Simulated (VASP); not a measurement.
# SrVO3 (Pm-3m) in VASP: single point with PBE

Aim: the single point of SrVO3 with PBE.

Program: VASP 6.6.1. These are calculated values, not measurements. Logs are shortened: lines on timing, memory, paths and dates and some standing lists are left out, and cuts for length are marked.

**1. The cell of the first run**

Symmetry: Pm-3m, No. 221, cubic system. Conventional cell: a = 3.845 Å, b = 3.845 Å, c = 3.845 Å, α = 90.00°, β = 90.00°, γ = 90.00°. Within 3.6 Å of Sr (site symmetry m-3m) lie 12 O at 2.72 Å and 8 V at 3.33 Å. Within 2.5 Å of V (site symmetry m-3m) lie 6 O at 1.92 Å. O (site symmetry 4/mmm) has 2 V at 1.92 Å within 2.5 Å.

**2. Single point, PBE**

Input file INCAR:

```
PREC = Accurate
ENCUT = 600
EDIFF = 1E-6
ISMEAR = -1
SIGMA = 0.136
LREAL = False
LASPH = True
NELM = 120
ALGO = Normal
ISIF = 2
LWAVE = False
LCHARG = False
GGA = PE
NBANDS = 28
GGA_COMPAT = False
```

Input file KPOINTS:

```
Automatic mesh
0
Gamma
  2 2 2
```

Input file POSCAR:

```
SrVO3
1.0
    3.8450000000      0.0000000000      0.0000000000
    0.0000000000      3.8450000000      0.0000000000
    0.0000000000      0.0000000000      3.8450000000
Sr V O
1 1 3
Direct
    0.0000000000      0.0000000000      0.0000000000
    0.5000000000      0.5000000000      0.5000000000
    0.5000000000      0.5000000000      0.0000000000
    0.5000000000      0.0000000000      0.5000000000
    0.0000000000      0.5000000000      0.5000000000
```

Potentials or basis: VASP PAW PBE potentials, release 64 (Sr_sv, V_sv, O).

Command:

```console
> cat potpaw_PBE.64/Sr_sv/POTCAR potpaw_PBE.64/V_sv/POTCAR potpaw_PBE.64/O/POTCAR > POTCAR
> mpirun -np 1 vasp_std > vasp.out
```

OUTCAR:

```text
PREC = Accurate
   ENCUT = 600
   EDIFF = 1E-6
   ISMEAR = -1
   LREAL = False
   LASPH = True
   NELM = 120
   ISIF = 2
   GGA = PE

 ion  position               nearest neighbor table
   1  0.000  0.000  0.000-   3 2.72   4 2.72   5 2.72   4 2.72   5 2.72   3 2.72   5 2.72   5 2.72
                             3 2.72   4 2.72   4 2.72   3 2.72   2 3.33   2 3.33   2 3.33   2 3.33
   2  0.500  0.500  0.500-   3 1.92   4 1.92   5 1.92   3 1.92   4 1.92   5 1.92   1 3.33   1 3.33
                             1 3.33   1 3.33   1 3.33   1 3.33   1 3.33   1 3.33
   3  0.500  0.500  0.000-   2 1.92   2 1.92   1 2.72   1 2.72   1 2.72   1 2.72
   4  0.500  0.000  0.500-   2 1.92   2 1.92   1 2.72   1 2.72   1 2.72   1 2.72
   5  0.000  0.500  0.500-   2 1.92   2 1.92   1 2.72   1 2.72   1 2.72   1 2.72

  LATTYP: Found a simple cubic cell.
 ALAT       =     3.8450000000

  Lattice vectors:

 A1 = (   3.8450000000,   0.0000000000,   0.0000000000)
 A2 = (   0.0000000000,   3.8450000000,   0.0000000000)
 A3 = (   0.0000000000,   0.0000000000,   3.8450000000)

Analysis of symmetry for initial positions (statically):
=====================================================================
 Subroutine PRICEL returns:
 Original cell was already a primitive cell.

 Routine SETGRP: Setting up the symmetry group for a
 simple cubic supercell.

 Subroutine GETGRP returns: Found 48 space group operations
 (whereof 48 operations were pure point group operations)
 out of a pool of 48 trial point group operations.

The static configuration has the point symmetry O_h .

Analysis of symmetry for dynamics (positions and initial velocities):
=====================================================================
 Subroutine PRICEL returns:
 Original cell was already a primitive cell.

 Routine SETGRP: Setting up the symmetry group for a
 simple cubic supercell.

 Subroutine GETGRP returns: Found 48 space group operations
 (whereof 48 operations were pure point group operations)
 out of a pool of 48 trial point group operations.

The dynamic configuration has the point symmetry O_h .

 Subroutine INISYM returns: Found 48 space group operations
 (whereof 48 operations are pure point group operations),
 and found     1 'primitive' translations

----------------------------------------------------------------------------------------

                                     Primitive cell

  volume of cell :      56.8446

  direct lattice vectors                    reciprocal lattice vectors
     3.845000000  0.000000000  0.000000000     0.260078023  0.000000000  0.000000000
     0.000000000  3.845000000  0.000000000     0.000000000  0.260078023  0.000000000
     0.000000000  0.000000000  3.845000000     0.000000000  0.000000000  0.260078023

  length of vectors
     3.845000000  3.845000000  3.845000000     0.260078023  0.260078023  0.260078023

  position of ions in fractional coordinates (direct lattice)
     0.000000000  0.000000000  0.000000000
     0.500000000  0.500000000  0.500000000
     0.500000000  0.500000000  0.000000000
     0.500000000  0.000000000  0.500000000
     0.000000000  0.500000000  0.500000000

  ion indices of the primitive-cell ions
   primitive index   ion index
                 1           1
                 2           2
                 3           3
                 4           4
                 5           5

----------------------------------------------------------------------------------------

 KPOINTS: Automatic mesh

Automatic generation of k-mesh.
 Grid dimensions read from file:
 generate k-points for:    2    2    2

 Generating k-lattice:

  Cartesian coordinates                     Fractional coordinates (reciprocal lattice)
     0.130039012  0.000000000  0.000000000     0.500000000  0.000000000  0.000000000
     0.000000000  0.130039012  0.000000000     0.000000000  0.500000000  0.000000000
     0.000000000  0.000000000  0.130039012     0.000000000  0.000000000  0.500000000

  Length of vectors
     0.130039012  0.130039012  0.130039012

  Shift w.r.t. Gamma in fractional coordinates (k-lattice)
     0.000000000  0.000000000  0.000000000

 Subroutine IBZKPT returns following result:
 ===========================================

 Found      4 irreducible k-points:

 Following reciprocal coordinates:
            Coordinates               Weight
  0.000000  0.000000  0.000000      1.000000
  0.500000  0.000000  0.000000      3.000000
  0.500000  0.500000  0.000000      3.000000
  0.500000  0.500000  0.500000      1.000000
   k-points           NKPTS =      4   k-points in BZ     NKDIM =      4   number of bands    NBANDS=     28
   number of dos      NEDOS =    301   number of ions     NIONS =      5
   total plane-waves  NPLWV =  32768
   dimension x,y,z NGX =    32 NGY =   32 NGZ =   32
   dimension x,y,z NGXF=    64 NGYF=   64 NGZF=   64
   ions per type =               1   1   3
   NGX,Y,Z   is equivalent  to a cutoff of  13.84, 13.84, 13.84 a.u.
   NGXF,Y,Z  is equivalent  to a cutoff of  27.67, 27.67, 27.67 a.u.
 SYSTEM =  unknown system
   PREC   = accura    normal or accurate (medium, high low for compatibility)
   ISTART =      0    job   : 0-new  1-cont  2-samecut
   ICHARG =      2    charge: 1-file 2-atom 10-const
   ISPIN  =      1    spin polarized calculation?
   LNONCOLLINEAR =      F non collinear calculations
   LSORBIT =      F    spin-orbit coupling
   LASPH  =      T    aspherical Exc in radial PAW
   ENCUT  =  600.0 eV  44.10 Ry    6.64 a.u.   7.68  7.68  7.68*2*pi/ulx,y,z
   NELM   =    120;   NELMIN=  2; NELMDL= -5     # of ELM steps
   EDIFF  = 0.1E-05   stopping-criterion for ELM
   LREAL  =      F    real-space projection
   EDIFFG = 0.1E-04   stopping-criterion for IOM
   NSW    =      0    number of steps for IOM
   IBRION =     -1    ionic relax: 0-MD 1-quasi-New 2-CG
   NFREE  =      0    steps in history (QN), initial steepest desc. (CG)
   ISIF   =      2    stress and relaxation
   ISYM   =      2    0-nonsym 1-usesym 2-fastsym
   POTIM  = 0.5000    time-step for ionic-motion
   TEBEG  =    0.0;   TEEND  =   0.0 temperature during run
   PSTRESS=    0.0 pullay stress
   NELECT =      41.0000    total number of electrons
   NUPDOWN=      -1.0000    fix difference up-down
   EMIN   =  10.00;   EMAX   =-10.00  energy-range for DOS
   EFERMI =   0.00;   METHOD = LEGACY
   ISMEAR =    -1;   SIGMA  =   0.14  broadening in eV -4-tet -1-fermi 0-gaus
   EFERMI_NEDOS =   21; number of points for ismear=-14 and -15
   IALGO  =     38    algorithm
   IMIX   =      4    mixing-type and parameters
     AMIX     =   0.40;   BMIX     =  1.00
     AMIX_MAG =   1.60;   BMIX_MAG =  1.00
  volume/ion in A,a.u.               =      11.37        76.72
  Fermi-wavevector in a.u.,A,eV,Ry     =   1.468159  2.774418 29.327235  2.155491
  Thomas-Fermi vector in A             =   2.583690
   LORBIT       =      0    0 simple, 1 ext, 2 COOP (PROOUT), +10 PAW based schemes
   GGA     = PE    functional components
   LHFCALC =     F    Hartree Fock is set to
   AEXX    =    0.0000 exact exchange contribution
   IVDW    =     0    specifies the selected vdW correction
   LEPSILON=     F    determine dielectric tensor
   LRPA    =     F    only Hartree local field effects (RPA)
 non-spin polarized calculation
  energy-cutoff  :      600.00
  volume of cell :       56.84
 maximum number of plane-waves:      1924
 NGX is ok and might be reduce to    32
   NGX = 15   NGY = 15   NGZ = 15

 number of electron      40.9999996 magnetization

 Free energy of the ion-electron system (eV)
  ---------------------------------------------------
  ext. energy  EPLUGINS =         0.00000000
  ---------------------------------------------------
  free energy    TOTEN  =       -39.01051232 eV

  energy without entropy =      -38.88297448  energy(sigma->0) =      -38.94674340

 E-fermi :   5.2243     XC(G=0): -11.5619

 val. band max:        5.1819614752   @ k =   0.5000   0.0000   0.0000
 cond. band min:       6.9921002770   @ k =   0.5000   0.5000   0.0000
 fundamental gap:      1.8101388018
 Fermi energy:         5.2243374557

 k-point     1 :       0.0000    0.0000    0.0000
  band No.  band energies     occupation
      1     -59.9572      2.00000
      2     -33.7677      2.00000
      3     -33.7677      2.00000
      4     -33.7677      2.00000
      5     -28.2936      2.00000
      6     -13.4204      2.00000
[... 20 lines left out ...]
     27       9.8423      0.00000
     28      11.0146      0.00000

 k-point     2 :       0.5000    0.0000    0.0000
  band No.  band energies     occupation
      1     -59.9565      2.00000
      2     -33.8010      2.00000
      3     -33.7661      2.00000
      4     -33.7661      2.00000
      5     -28.2620      2.00000
      6     -13.6104      2.00000
[... 20 lines left out ...]
     27      12.0384      0.00000
     28      12.5842      0.00000

 k-point     3 :       0.5000    0.5000    0.0000
  band No.  band energies     occupation
      1     -59.9558      2.00000
      2     -33.7985      2.00000
      3     -33.7985      2.00000
      4     -33.7647      2.00000
      5     -28.2392      2.00000
      6     -12.6535      2.00000
[... 20 lines left out ...]
     27      12.8101      0.00000
     28      14.1794      0.00000

 k-point     4 :       0.5000    0.5000    0.5000
  band No.  band energies     occupation
      1     -59.9551      2.00000
      2     -33.7967      2.00000
      3     -33.7967      2.00000
      4     -33.7967      2.00000
      5     -28.2164      2.00000
      6     -12.0468      2.00000
[... 20 lines left out ...]
     27      11.5448      0.00000
     28      11.5448      0.00000

------------------------ aborting loop because EDIFF is reached ----------------------------------------

  FORCE on cell =-STRESS in cart. coord.  units (eV):
  Direction    XX          YY          ZZ          XY          YZ          ZX
  --------------------------------------------------------------------------------------
  -------------------------------------------------------------------------------------
  Total        1.0941879      1.0941879      1.0941879      0.0000000      0.0000000     -0.0000000
  in kB       30.8399355     30.8399355     30.8399355      0.0000000      0.0000000     -0.0000000
  external PRESSURE =      30.8399355 kB  Pullay stress =       0.0000000 kB

 VOLUME and BASIS-vectors are now :
 -----------------------------------------------------------------------------
  energy-cutoff  :      600.00
  volume of cell :       56.84
      direct lattice vectors                 reciprocal lattice vectors
     3.845000000  0.000000000  0.000000000     0.260078023  0.000000000  0.000000000
     0.000000000  3.845000000  0.000000000     0.000000000  0.260078023  0.000000000
     0.000000000  0.000000000  3.845000000     0.000000000  0.000000000  0.260078023

 POSITION                                       TOTAL-FORCE (eV/Angst)
 -----------------------------------------------------------------------------------
      0.00000      0.00000      0.00000         0.000000      0.000000      0.000000
      1.92250      1.92250      1.92250         0.000000      0.000000      0.000000
      1.92250      1.92250      0.00000         0.000000      0.000000      0.000000
      1.92250      0.00000      1.92250         0.000000      0.000000      0.000000
      0.00000      1.92250      1.92250         0.000000      0.000000      0.000000
 -----------------------------------------------------------------------------------
    total drift:                                0.000000     -0.000000     -0.000000

  FREE ENERGIE OF THE ION-ELECTRON SYSTEM (eV)
  ---------------------------------------------------
  free  energy   TOTEN  =       -39.0105123162 eV

  energy  without entropy=      -38.8829744758  energy(sigma->0) =      -38.94674340
```

It took 5.4 s on 1 thread of Intel Xeon 6975P-C (Granite Rapids), shared host; peak memory 0.18 GiB.

Results:

| Item | Value |
| --- | --- |
| Free energy | -39.0105 eV |
| Pressure | 3.1 GPa |

Caveat: the k points lie up to 0.82 Å⁻¹ apart; an odd number of electrons without spin polarisation forces a metal; a magnetic or distorted state may lie lower; the run has no spin polarisation; semilocal functionals often make such compounds metallic where correlation or magnetic order opens a gap, which also shifts bond lengths. With open d or f shells a metallic result of PBE can be an artefact of self-interaction; +U or a hybrid may open a gap.
